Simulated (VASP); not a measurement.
Wanted: the native input for a VASP 6.6.1 run.

```yaml
Task: single point
Functional: LDA
Potentials_or_basis: VASP PAW LDA potentials, release 64 (Ta_pv)
Cutoff: 500 eV
k_mesh: 14 × 14 × 14
Occupations: fermi-dirac, width 0.05 eV
Spin: no spin polarisation
Dipole_correction: no
Further_INCAR_settings: ALGO = Normal; EDIFF = 1e-06; NBANDS = 12
```

The structure of Ta lies in POSCAR:

```
Ta
1.0
   -1.6277543238      1.6277543238      1.6277543238
    1.6277543238     -1.6277543238      1.6277543238
    1.6277543238      1.6277543238     -1.6277543238
Ta
1
Direct
    0.0000000000      0.0000000000      0.0000000000
```

The input as run:

INCAR

```
SYSTEM = Ta
PREC = Accurate
ENCUT = 500
EDIFF = 1E-6
ISMEAR = -1
SIGMA = 0.05
LREAL = .FALSE.
LASPH = .TRUE.
NELM = 120
ALGO = Normal
ISIF = 2
LWAVE = .FALSE.
LCHARG = .FALSE.
GGA = CA
NBANDS = 12
GGA_COMPAT = .FALSE.
```

KPOINTS

```
Automatic mesh
0
G
  14 14 14
  0 0 0
```

Potentials or basis: VASP PAW LDA potentials, release 64 (Ta_pv).

Command:

```bash
$ cat potpaw_LDA.64/Ta_pv/POTCAR > POTCAR
$ mpirun -np 1 vasp_std > vasp.out
```

It gave:

```json
{
  "Pressure": "0.9 GPa",
  "Band gap on the k mesh": "zero (an odd number of electrons rules out a gap without spin polarisation)"
}
```

Caveat: spin-orbit coupling is left out, which moves the levels of the heavy elements.

It took 11 s on 1 thread of Intel Xeon 8481C, with other jobs on the host, peak memory 0.14 GiB.
